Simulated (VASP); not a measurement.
# GaN (v_hb.b) in VASP: single point with PBEsol+D3(BJ)

Aim: the single point of GaN (v_hb.b) with PBEsol+D3(BJ).

All numbers are computed with VASP 6.6.1; they aren't measurements. Logs are shortened: lines on timing, memory, paths and dates and some standing lists are left out, and cuts for length are marked.

## Step 1: The cell of the first run

The cell holds a slab with vacuum, 2 atoms: a = 3.179 Å, b = 3.179 Å, c = 21.400 Å, α = 90.00°, β = 90.00°, γ = 120.00°.

## Step 2: Single point, PBEsol+D3(BJ)

INCAR reads:

```
SYSTEM = GaN
PREC = Accurate
ENCUT = 520
EDIFF = 1E-6
ISMEAR = 0
SIGMA = 0.04
LREAL = .False.
LASPH = .True.
NELM = 120
ALGO = Normal
ISIF = 2
LWAVE = .False.
LCHARG = .True.
LDIPOL = .True.
IDIPOL = 3
DIPOL = 0.5 0.5 0.647
GGA = PS
IVDW = 12
LELF = .True.
LVHAR = .True.
LVACPOTAV = .True.
NBANDS = 16
GGA_COMPAT = .False.
NELMDL = -8
```

KPOINTS reads:

```
Automatic mesh
0
Gamma
  12 12 1
  0 0 0
```

POSCAR reads:

```
GaN
1.0
    3.1786996580      0.0000000000      0.0000000000
   -1.5893498290      2.7528346548      0.0000000000
    0.0000000000      0.0000000000     21.4000000000
Ga N
1 1
Direct
    0.3333333333      0.6666666667      0.6460683029
    0.0000000000      0.0000000000      0.6473862061
```

Potentials or basis: VASP PAW PBE potentials, release 64 (Ga_d, N).

Command:

```sh
$ cat potpaw_PBE.64/Ga_d/POTCAR potpaw_PBE.64/N/POTCAR > POTCAR
$ mpirun -np 1 vasp_std > vasp.out
```

OUTCAR:

```text
SYSTEM = GaN
   PREC = Accurate
   ENCUT = 520
   EDIFF = 1E-6
   ISMEAR = 0
   LREAL = .False.
   LASPH = .True.
   NELM = 120
   ISIF = 2
   GGA = PS
   IVDW = 12
   NELMDL = -8
 IVDW          = 12

 ion  position               nearest neighbor table
   1  0.333  0.667  0.646-   2 1.84   2 1.84   2 1.84
   2  0.000  0.000  0.647-   1 1.84   1 1.84   1 1.84

  LATTYP: Found a hexagonal cell.
 ALAT       =     3.1786996580
 C/A-ratio  =     6.7323126758

  Lattice vectors:

 A1 = (   3.1786996580,   0.0000000000,   0.0000000000)
 A2 = (  -1.5893498290,   2.7528346548,   0.0000000000)
 A3 = (   0.0000000000,   0.0000000000,  21.4000000000)

Analysis of symmetry for initial positions (statically):
=====================================================================
 Subroutine PRICEL returns:
 Original cell was already a primitive cell.

 Routine SETGRP: Setting up the symmetry group for a
 hexagonal supercell.

 Subroutine GETGRP returns: Found  6 space group operations
 (whereof  6 operations were pure point group operations)
 out of a pool of 24 trial point group operations.

The static configuration has the point symmetry C_3v.

Analysis of symmetry for dynamics (positions and initial velocities):
=====================================================================
 Subroutine PRICEL returns:
 Original cell was already a primitive cell.

 Routine SETGRP: Setting up the symmetry group for a
 hexagonal supercell.

 Subroutine GETGRP returns: Found  6 space group operations
 (whereof  6 operations were pure point group operations)
 out of a pool of 24 trial point group operations.

The dynamic configuration has the point symmetry C_3v.

 Subroutine INISYM returns: Found  6 space group operations
 (whereof  6 operations are pure point group operations),
 and found     1 'primitive' translations

----------------------------------------------------------------------------------------

                                     Primitive cell

  volume of cell :     187.2593

  direct lattice vectors                    reciprocal lattice vectors
     3.178699658  0.000000000  0.000000000     0.314594050  0.181630960  0.000000000
    -1.589349829  2.752834655  0.000000000     0.000000000  0.363261919  0.000000000
     0.000000000  0.000000000 21.400000000     0.000000000  0.000000000  0.046728972

  length of vectors
     3.178699658  3.178699658 21.400000000     0.363261919  0.363261919  0.046728972

  position of ions in fractional coordinates (direct lattice)
     0.333333333  0.666666667  0.646068303
     0.000000000  0.000000000  0.647386206

  ion indices of the primitive-cell ions
   primitive index   ion index
                 1           1
                 2           2

----------------------------------------------------------------------------------------

 KPOINTS: Automatic mesh

Automatic generation of k-mesh.
 Grid dimensions read from file:
 generate k-points for:   12   12    1

 Generating k-lattice:

  Cartesian coordinates                     Fractional coordinates (reciprocal lattice)
     0.026216171  0.015135913  0.000000000     0.083333333  0.000000000  0.000000000
     0.000000000  0.030271827  0.000000000     0.000000000  0.083333333  0.000000000
     0.000000000  0.000000000  0.046728972     0.000000000  0.000000000  1.000000000

  Length of vectors
     0.030271827  0.030271827  0.046728972

  Shift w.r.t. Gamma in fractional coordinates (k-lattice)
     0.000000000  0.000000000  0.000000000

 Subroutine IBZKPT returns following result:
 ===========================================

 Found     19 irreducible k-points:

 Following reciprocal coordinates:
            Coordinates               Weight
  0.000000  0.000000  0.000000      1.000000
  0.083333 -0.000000  0.000000      6.000000
  0.166667 -0.000000  0.000000      6.000000
  0.250000 -0.000000  0.000000      6.000000
  0.333333 -0.000000  0.000000      6.000000
  0.416667  0.000000  0.000000      6.000000
[... 11 lines left out ...]
  0.333333  0.250000  0.000000     12.000000
  0.333333  0.333333  0.000000      2.000000
   k-points           NKPTS =     19   k-points in BZ     NKDIM =     19   number of bands    NBANDS=     16
   number of dos      NEDOS =    301   number of ions     NIONS =      2
   total plane-waves  NPLWV =  92160
   dimension x,y,z NGX =    24 NGY =   24 NGZ =  160
   dimension x,y,z NGXF=    48 NGYF=   48 NGZF=  320
   ions per type =               1   1
   NGX,Y,Z   is equivalent  to a cutoff of  12.55, 12.55, 12.43 a.u.
   NGXF,Y,Z  is equivalent  to a cutoff of  25.10, 25.10, 24.86 a.u.
 SYSTEM =  GaN
   PREC   = accura    normal or accurate (medium, high low for compatibility)
   ISTART =      0    job   : 0-new  1-cont  2-samecut
   ICHARG =      2    charge: 1-file 2-atom 10-const
   ISPIN  =      1    spin polarized calculation?
   LNONCOLLINEAR =      F non collinear calculations
   LSORBIT =      F    spin-orbit coupling
   LASPH  =      T    aspherical Exc in radial PAW
   ENCUT  =  520.0 eV  38.22 Ry    6.18 a.u.   5.91  5.91 39.79*2*pi/ulx,y,z
   NELM   =    120;   NELMIN=  2; NELMDL= -8     # of ELM steps
   EDIFF  = 0.1E-05   stopping-criterion for ELM
   LREAL  =      F    real-space projection
   EDIFFG = 0.1E-04   stopping-criterion for IOM
   NSW    =      0    number of steps for IOM
   IBRION =     -1    ionic relax: 0-MD 1-quasi-New 2-CG
   NFREE  =      0    steps in history (QN), initial steepest desc. (CG)
   ISIF   =      2    stress and relaxation
   ISYM   =      2    0-nonsym 1-usesym 2-fastsym
   POTIM  = 0.5000    time-step for ionic-motion
   TEBEG  =    0.0;   TEEND  =   0.0 temperature during run
   PSTRESS=    0.0 pullay stress
   NELECT =      18.0000    total number of electrons
   NUPDOWN=      -1.0000    fix difference up-down
   EMIN   =  10.00;   EMAX   =-10.00  energy-range for DOS
   EFERMI =   0.00;   METHOD = LEGACY
   ISMEAR =     0;   SIGMA  =   0.04  broadening in eV -4-tet -1-fermi 0-gaus
   EFERMI_NEDOS =   21; number of points for ismear=-14 and -15
   IALGO  =     38    algorithm
   IMIX   =      4    mixing-type and parameters
     AMIX     =   0.40;   BMIX     =  1.00
     AMIX_MAG =   1.60;   BMIX_MAG =  1.00
  volume/ion in A,a.u.               =      93.63       631.84
  Fermi-wavevector in a.u.,A,eV,Ry     =   0.749925  1.417153  7.651748  0.562388
  Thomas-Fermi vector in A             =   1.846557
   LORBIT       =      0    0 simple, 1 ext, 2 COOP (PROOUT), +10 PAW based schemes
   GGA     = PS    functional components
   LHFCALC =     F    Hartree Fock is set to
   AEXX    =    0.0000 exact exchange contribution
   IVDW    =    12    specifies the selected vdW correction
   LEPSILON=     F    determine dielectric tensor
   LRPA    =     F    only Hartree local field effects (RPA)
 non-spin polarized calculation
 Gauss-broadening in eV      SIGMA  =   0.04
  energy-cutoff  :      520.00
  volume of cell :      187.26
 maximum number of plane-waves:      5075
 NGX is ok and might be reduce to    24
   NGX = 11   NGY = 11   NGZ = 79

 number of electron      18.0000002 magnetization

 dipolmoment           0.000000      0.000000      0.008169 electrons x Angstroem

 Free energy of the ion-electron system (eV)
  ---------------------------------------------------
  ext. energy  EPLUGINS =         0.00000000
  ---------------------------------------------------
  free energy    TOTEN  =       -12.25380354 eV

  energy without entropy =      -12.25380354  energy(sigma->0) =      -12.25380354

 E-fermi :  -3.9551     XC(G=0):  -2.0902

 val. band max:       -4.1451719137   @ k =   0.3333   0.3333   0.0000
 cond. band min:      -1.7882012534   @ k =   0.0000   0.0000   0.0000
 fundamental gap:      2.3569706603
 Fermi energy:        -3.9550681394

 k-point     1 :       0.0000    0.0000    0.0000
  band No.  band energies     occupation
      1     -19.5171      2.00000
      2     -17.4562      2.00000
      3     -17.4562      2.00000
      4     -17.1606      2.00000
      5     -17.1606      2.00000
      6     -16.5024      2.00000
[... 8 lines left out ...]
     15       2.9858      0.00000
     16       3.3465      0.00000

 k-point     2 :       0.0833   -0.0000    0.0000
  band No.  band energies     occupation
      1     -19.4595      2.00000
      2     -17.4587      2.00000
      3     -17.4347      2.00000
      4     -17.1702      2.00000
      5     -17.1620      2.00000
      6     -16.4671      2.00000
[... 8 lines left out ...]
     15       3.1427      0.00000
     16       3.4135      0.00000

 k-point     3 :       0.1667   -0.0000    0.0000
  band No.  band energies     occupation
      1     -19.3061      2.00000
      2     -17.4583      2.00000
      3     -17.3751      2.00000
      4     -17.1961      2.00000
      5     -17.1657      2.00000
      6     -16.3552      2.00000
[... 8 lines left out ...]
     15       3.5729      0.00000
     16       3.6140      0.00000

 k-point     4 :       0.2500   -0.0000    0.0000
  band No.  band energies     occupation
      1     -19.1112      2.00000
      2     -17.4391      2.00000
      3     -17.2914      2.00000
      4     -17.2305      2.00000
      5     -17.1706      2.00000
      6     -16.1484      2.00000
[... 8 lines left out ...]
     15       3.9468      0.00000
     16       4.1318      0.00000
[... 229 lines left out ...]
 k-point    17 :       0.2500    0.2500    0.0000
  band No.  band energies     occupation
      1     -18.7843      2.00000
      2     -17.4092      2.00000
      3     -17.2756      2.00000
      4     -17.2030      2.00000
      5     -17.1336      2.00000
      6     -15.2985      2.00000
[... 8 lines left out ...]
     15       5.5976      0.00000
     16       5.6461      0.00000

 k-point    18 :       0.3333    0.2500    0.0000
  band No.  band energies     occupation
      1     -18.7347      2.00000
      2     -17.3958      2.00000
      3     -17.2797      2.00000
      4     -17.2122      2.00000
      5     -17.1213      2.00000
      6     -15.0284      2.00000
[... 8 lines left out ...]
     15       6.4726      0.00000
     16       6.5799      0.00000

 k-point    19 :       0.3333    0.3333    0.0000
  band No.  band energies     occupation
      1     -18.7136      2.00000
      2     -17.3975      2.00000
      3     -17.2769      2.00000
      4     -17.2199      2.00000
      5     -17.1212      2.00000
      6     -14.9160      2.00000
[... 8 lines left out ...]
     15       7.2918      0.00000
     16       7.6043      0.00000

------------------------ aborting loop because EDIFF is reached ----------------------------------------

 Edisp (eV)   -0.13114

 E8    (eV) :    -0.0856

  FORCE on cell =-STRESS in cart. coord.  units (eV):
  Direction    XX          YY          ZZ          XY          YZ          ZX
  --------------------------------------------------------------------------------------
  -------------------------------------------------------------------------------------
  Total      -0.12140    -0.12140    -0.01775     0.00000    -0.00000     0.00000
  in kB      -1.03867    -1.03867    -0.15184     0.00000    -0.00000     0.00000
  external pressure =       -0.74 kB  Pullay stress =        0.00 kB

 VOLUME and BASIS-vectors are now :
 -----------------------------------------------------------------------------
  energy-cutoff  :      520.00
  volume of cell :      187.26
      direct lattice vectors                 reciprocal lattice vectors
     3.178699658  0.000000000  0.000000000     0.314594050  0.181630960  0.000000000
    -1.589349829  2.752834655  0.000000000     0.000000000  0.363261919  0.000000000
     0.000000000  0.000000000 21.400000000     0.000000000  0.000000000  0.046728972

 POSITION                                       TOTAL-FORCE (eV/Angst)
 -----------------------------------------------------------------------------------
     -0.00000      1.83522     13.82586        -0.000000     -0.000000      0.106975
      0.00000      0.00000     13.85406         0.000000      0.000000     -0.106975
 -----------------------------------------------------------------------------------
    total drift:                               -0.000005      0.000004     -0.000032

  FREE ENERGIE OF THE ION-ELECTRON SYSTEM (eV)
  ---------------------------------------------------
  free  energy   TOTEN  =       -12.3849396781 eV

  energy  without entropy=      -12.3849396781  energy(sigma->0) =      -12.38493968

 vacuum level on the upper side and lower side of the slab         1.328         1.159
```

It took 2.1 min on 1 thread of Intel Xeon 8259CL, shared host; peak memory 0.3 GiB.

What came out:

```
Free energy                : -12.3849 eV
Largest force              : 0.107 eV/Å
Band gap on the k mesh     : 2.36 eV, indirect (least direct gap 2.60 eV)
Dispersion energy per atom : -0.066 eV
```

Forces in eV/Å, atoms in the order of the input:
```
Ga   0.000  0.000  0.107
N    0.000  0.000 -0.107
```

Caveat: the PAW data sets were made with another functional, which shifts forces and pressure a little.
